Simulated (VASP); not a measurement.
Here is a VASP 6.6.1 calculation.

Contents of INCAR:

```
SYSTEM = Ga
PREC     = Accurate       ! precision mode
ENCUT    = 500            ! plane-wave cutoff, eV
EDIFF    = 1E-6           ! SCF threshold, eV
ISMEAR   = 0              ! smearing method
SIGMA    = 0.1            ! smearing width, eV
LREAL    = .FALSE.        ! projectors in reciprocal space
LASPH    = .TRUE.         ! aspherical terms in the spheres
NELM     = 120            ! most SCF steps
ALGO     = Normal         ! electronic algorithm
ISIF     = 2              ! what is computed and relaxed
LWAVE    = .FALSE.        ! write WAVECAR
LCHARG   = .TRUE.         ! write CHGCAR
GGA      = CA             ! functional
LELF     = .TRUE.         ! ELF
LVHAR    = .TRUE.       
NBANDS   = 20             ! bands
GGA_COMPAT= .FALSE.
```

File KPOINTS:

```
Automatic mesh
0
G
  6 6 4
  0 0 0
```

POSCAR

```
Ga
1.0
    2.7784220849      0.0000000000      0.0000000000
    0.0000000000      3.2816087900      0.0000000000
   -1.3434310986      0.0000000000      3.9902731763
Ga
2
Direct
    0.8654037300      0.2500000000      0.2298331700
    0.1345962700      0.7500000000      0.7701668300
```

Potentials or basis: VASP PAW LDA potentials, release 64 (Ga_d).

Run with:

```sh
$ cat potpaw_LDA.64/Ga_d/POTCAR > POTCAR
$ mpirun -np 1 vasp_std > vasp.out
```

Task: Predict the largest force.

Result: 0.021 eV/Å.

Task: Predict the band gap on the k mesh.

Result: Zero (bands 13 and 14 overlap by 8.35 eV).

Forces in eV/Å, atoms in the order of the input:
```
Ga   0.019  0.000 -0.010
Ga  -0.019  0.000  0.010
```

Caveat: the k points lie up to 0.40 Å⁻¹ apart, too coarse for converged energies and pressures of a metal.

The LDA single point behind this (2 atoms in its input) needed 18 s of wall time on one MPI rank of Intel Xeon 8481C. The host was shared with other jobs.
